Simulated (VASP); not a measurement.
# GdN (Fm-3m) in VASP: vibrations by perturbation theory with PBE

Aim: the vibrations by perturbation theory of GdN with PBE.

Program: VASP 6.6.1. These are calculated values, not measurements. Logs are shortened: lines on timing, memory, paths and dates and some standing lists are left out, and cuts for length are marked.

## Step 1: The cell of the first run

It takes space group Fm-3m (No. 225, cubic). Conventional cell: a = 4.970 Å, b = 4.970 Å, c = 4.970 Å, α = 90.00°, β = 90.00°, γ = 90.00°. Within 3.3 Å of Gd (site symmetry m-3m) lie 6 N at 2.48 Å. N (site symmetry m-3m) has 6 Gd at 2.48 Å within 3.3 Å.

## Step 2: Vibrations by perturbation theory, PBE

File INCAR:

```
PREC     = Accurate       # precision mode
ENCUT    = 600            # plane-wave cutoff, eV
EDIFF    = 1E-8           # SCF threshold, eV
ISMEAR   = -1             # smearing method
SIGMA    = 0.1            # smearing width, eV
LREAL    = False          # projectors in reciprocal space
LASPH    = True           # aspherical terms in the spheres
NELM     = 200            # most SCF steps
ALGO     = Normal         # electronic algorithm
ISIF     = 2              # what is computed and relaxed
LWAVE    = False          # write WAVECAR
LCHARG   = True           # write CHGCAR
GGA      = PE             # functional
IBRION   = 8              # ionic algorithm
NSW      = 1              # ionic steps
GGA_COMPAT= False        
LMAXMIX  = 6              # l up to which the mixer works
```

File KPOINTS:

```
regular mesh
0
Gamma
  6 6 6
```

File POSCAR:

```
GdN
1.0
    0.0000000000      2.4850000000      2.4850000000
    2.4850000000     -2.4850000000      0.0000000000
    2.4850000000      0.0000000000     -2.4850000000
Gd N
1 1
Direct
    0.0000000000      0.0000000000      0.0000000000
    0.5000000000      0.5000000000      0.5000000000
```

Potentials or basis: VASP PAW PBE potentials, release 64 (Gd, N).

Command:

```sh
> cat potpaw_PBE.64/Gd/POTCAR potpaw_PBE.64/N/POTCAR > POTCAR
> mpirun -np 1 vasp_std > vasp.out
```

OUTCAR:

```text
PREC = Accurate
   ENCUT = 600
   EDIFF = 1E-8
   ISMEAR = -1
   LREAL = False
   LASPH = True
   NELM = 200
   ISIF = 2
   GGA = PE
   IBRION = 8
   NSW = 1

 ion  position               nearest neighbor table
   1  0.000  0.000  0.000-   2 2.48   2 2.48   2 2.48   2 2.48   2 2.48   2 2.48
   2  0.500  0.500  0.500-   1 2.48   1 2.48   1 2.48   1 2.48   1 2.48   1 2.48

  LATTYP: Found a face centered cubic cell.
 ALAT       =     4.9700000000

  Lattice vectors:

 A1 = (   0.0000000000,  -2.4850000000,  -2.4850000000)
 A2 = (   2.4850000000,   0.0000000000,  -2.4850000000)
 A3 = (   2.4850000000,  -2.4850000000,   0.0000000000)

Analysis of symmetry for initial positions (statically):
=====================================================================
 Subroutine PRICEL returns:
 Original cell was already a primitive cell.

 Routine SETGRP: Setting up the symmetry group for a
 face centered cubic supercell.

 Subroutine GETGRP returns: Found 48 space group operations
 (whereof 48 operations were pure point group operations)
 out of a pool of 48 trial point group operations.

The static configuration has the point symmetry O_h .

Analysis of symmetry for dynamics (positions and initial velocities):
=====================================================================
 Subroutine PRICEL returns:
 Original cell was already a primitive cell.

 Routine SETGRP: Setting up the symmetry group for a
 face centered cubic supercell.

 Subroutine GETGRP returns: Found 48 space group operations
 (whereof 48 operations were pure point group operations)
 out of a pool of 48 trial point group operations.

The dynamic configuration has the point symmetry O_h .

 Subroutine INISYM returns: Found 48 space group operations
 (whereof 48 operations are pure point group operations),
 and found     1 'primitive' translations

----------------------------------------------------------------------------------------

                                     Primitive cell

  volume of cell :      30.6909

  direct lattice vectors                    reciprocal lattice vectors
     0.000000000  2.485000000  2.485000000     0.201207243  0.201207243  0.201207243
     2.485000000 -2.485000000  0.000000000     0.201207243 -0.201207243  0.201207243
     2.485000000  0.000000000 -2.485000000     0.201207243  0.201207243 -0.201207243

  length of vectors
     3.514320702  3.514320702  3.514320702     0.348501169  0.348501169  0.348501169

  position of ions in fractional coordinates (direct lattice)
     0.000000000  0.000000000  0.000000000
     0.500000000  0.500000000  0.500000000

  ion indices of the primitive-cell ions
   primitive index   ion index
                 1           1
                 2           2

----------------------------------------------------------------------------------------

 KPOINTS: regular mesh

Automatic generation of k-mesh.
 Grid dimensions read from file:
 generate k-points for:    6    6    6

 Generating k-lattice:

  Cartesian coordinates                     Fractional coordinates (reciprocal lattice)
     0.033534541  0.033534541  0.033534541     0.166666667  0.000000000  0.000000000
     0.033534541 -0.033534541  0.033534541     0.000000000  0.166666667  0.000000000
     0.033534541  0.033534541 -0.033534541     0.000000000  0.000000000  0.166666667

  Length of vectors
     0.058083528  0.058083528  0.058083528
[... 73 lines left out ...]
   IVDW    =     0    specifies the selected vdW correction
   LEPSILON=     F    determine dielectric tensor
   LRPA    =     F    only Hartree local field effects (RPA)
 non-spin polarized calculation
  energy-cutoff  :      600.00
  volume of cell :       30.69
 maximum number of plane-waves:      1034
   NGX = 13   NGY = 13   NGZ = 13

--------------------------------------- Ionic step        1  -------------------------------------------

 number of electron      23.0000005 magnetization

 Free energy of the ion-electron system (eV)
  ---------------------------------------------------
  ext. energy  EPLUGINS =         0.00000000
  ---------------------------------------------------
  free energy    TOTEN  =       -15.84818484 eV

  energy without entropy =      -15.11347189  energy(sigma->0) =      -15.48082836

 E-fermi :   3.7608     XC(G=0): -11.6631

 val. band max:        3.7584043357   @ k =   0.1667   0.0000   0.0000
 cond. band min:       3.7617463587   @ k =  -0.1667   0.1667   0.0000
 fundamental gap:      0.0033420229
 Fermi energy:         3.7608109516

 k-point     1 :       0.0000    0.0000    0.0000
  band No.  band energies     occupation
      1     -37.8478      2.00000
      2     -15.2822      2.00000
      3     -15.2822      2.00000
      4     -15.2822      2.00000
      5      -9.4513      2.00000
      6       2.2735      2.00000
      7       2.2735      2.00000
      8       2.2735      2.00000
      9       3.5418      1.79873
     10       3.8288      0.67244
     11       3.8288      0.67244
     12       3.8288      0.67244
     13       4.9173      0.00002
     14       4.9173      0.00002
[... 259 lines left out ...]
      4     -15.7989      2.00000
      5      -8.7227      2.00000
      6       1.4646      2.00000
      7       2.2230      2.00000
      8       2.3003      2.00000
      9       3.6356      1.55519
     10       3.6762      1.39957
     11       3.6853      1.36041
     12       3.7123      1.23782
     13       3.7472      1.06792
     14       3.8351      0.64484
     15       4.0395      0.11606

------------------------ aborting loop because EDIFF is reached ----------------------------------------

  FORCE on cell =-STRESS in cart. coord.  units (eV):
  Direction    XX          YY          ZZ          XY          YZ          ZX
  --------------------------------------------------------------------------------------
  -------------------------------------------------------------------------------------
  Total       -1.0122813     -1.0122813     -1.0122813      0.0000000      0.0000000      0.0000000
  in kB      -52.8448457    -52.8448457    -52.8448457      0.0000000      0.0000000      0.0000000
  external PRESSURE =     -52.8448457 kB  Pullay stress =       0.0000000 kB

 VOLUME and BASIS-vectors are now :
 -----------------------------------------------------------------------------
  energy-cutoff  :      600.00
  volume of cell :       30.69
      direct lattice vectors                 reciprocal lattice vectors
     0.000000000  2.485000000  2.485000000     0.201207243  0.201207243  0.201207243
     2.485000000 -2.485000000  0.000000000     0.201207243 -0.201207243  0.201207243
     2.485000000  0.000000000 -2.485000000     0.201207243  0.201207243 -0.201207243

 POSITION                                       TOTAL-FORCE (eV/Angst)
 -----------------------------------------------------------------------------------
      0.00000      0.00000      0.00000         0.000000      0.000000      0.000000
      2.48500      0.00000      0.00000         0.000000      0.000000      0.000000
 -----------------------------------------------------------------------------------
    total drift:                               -0.000000     -0.000000     -0.000000

  FREE ENERGIE OF THE ION-ELECTRON SYSTEM (eV)
  ---------------------------------------------------
  free  energy   TOTEN  =       -15.8481848364 eV

  energy  without entropy=      -15.1134718884  energy(sigma->0) =      -15.48082836

[... ionic steps 2 to 3 ...]

--------------------------------------- Ionic step        4  -------------------------------------------

------------------------ aborting loop because EDIFF is reached ----------------------------------------

[... ionic steps 5 to 6 ...]

--------------------------------------- Ionic step        7  -------------------------------------------

 Free energy of the ion-electron system (eV)
  ---------------------------------------------------
  ---------------------------------------------------
  free energy    TOTEN  =        -0.23232025 eV

  energy without entropy =       -0.23232006

------------------------ aborting loop because EDIFF is reached ----------------------------------------

 INTERNAL STRAIN TENSOR  FOR ION    2  DIRECTION 1   (eV/Angst):
 -----------------------------------------------------------------------------
     0.03548 -0.00000  0.00000
     0.00000 -0.02075  0.00000
    -0.00000  0.00000 -0.02075

 INTERNAL STRAIN TENSOR FOR ION    2 for displacements in x,y,z  (eV/Angst):
          X           Y           Z          XY          YZ          ZX
  --------------------------------------------------------------------------------
  x     0.00000     0.00000     0.00000     0.00000     0.00000     0.00000
  y     0.00000     0.00000     0.00000     0.00000     0.00000     0.00000
  z     0.00000     0.00000     0.00000     0.00000     0.00000     0.00000

 SECOND DERIVATIVES (NOT SYMMETRIZED)
 ------------------------------------
               1X          1Y          1Z          2X          2Y          2Z
  1X    -4.291439    0.000000    0.000000    4.291439    0.000000    0.000000
  1Y     0.000000   -4.291439    0.000000    0.000000    4.291439    0.000000
  1Z     0.000000    0.000000   -4.291439    0.000000    0.000000    4.291439
  2X     1.737622    0.000000    0.000000   -1.737622    0.000000    0.000000
  2Y     0.000000    1.737622    0.000000    0.000000   -1.737622    0.000000
  2Z     0.000000    0.000000    1.737622    0.000000    0.000000   -1.737622

 Eigenvectors and eigenvalues of the dynamical matrix
 ----------------------------------------------------

   1 f  =    6.177440 THz    38.814002 2PiTHz  206.057225 cm-1    25.547828 meV
             X         Y         Z           dx          dy          dz
      0.000000  0.000000  0.000000    -0.238931   -0.376580   -0.014474
      2.485000  0.000000  0.000000     0.479195    0.755261    0.029030
[... 21 lines left out ...]
   6 f/i=    1.076658 THz     6.764842 2PiTHz   35.913449 cm-1     4.452698 meV
             X         Y         Z           dx          dy          dz
      0.000000  0.000000  0.000000     0.894924    0.000523   -0.000104
      2.485000  0.000000  0.000000     0.446218    0.000261   -0.000052

--------------------------------------------------------------------------------------------------------

 ELASTIC MODULI CONTR FROM IONIC RELAXATION (kBar)
 Direction    XX          YY          ZZ          XY          YZ          ZX
 --------------------------------------------------------------------------------
 XX           0.0000      0.0000      0.0000      0.0000      0.0000      0.0000
 YY           0.0000      0.0000      0.0000      0.0000      0.0000      0.0000
 ZZ           0.0000      0.0000      0.0000      0.0000      0.0000      0.0000
 XY           0.0000      0.0000      0.0000      0.0000      0.0000      0.0000
 YZ           0.0000      0.0000      0.0000      0.0000      0.0000      0.0000
 ZX           0.0000      0.0000      0.0000      0.0000      0.0000      0.0000
 --------------------------------------------------------------------------------
```

Wall time 2.4 min (1 thread of Intel Xeon Platinum 8259CL at 2.50GHz (Skylake/Cascade Lake), shared host); peak memory 0.21 GiB.

What came out:

```
Highest phonon frequency at Γ, LO-TO splitting left out : 206 cm⁻¹
Most unstable mode                                      : 36i cm⁻¹
```

Phonon frequencies in cm⁻¹ (negative: imaginary):
```csv
q point,frequencies
"(0.000, 0.000, 0.000)",-36 -36 -36 206 206 206
```

Caveat: the k points lie up to 0.36 Å⁻¹ apart; the cell wasn't relaxed at this level first, which shifts response properties; some modes are imaginary; spin-orbit coupling is left out, which moves the levels of the heavy elements; the run has no spin polarisation; without U or exact exchange the f levels are misplaced, which can close gaps and shift moments and volumes. Spin polarisation is off, so any magnetic state and its effect on volume and gap are missing.
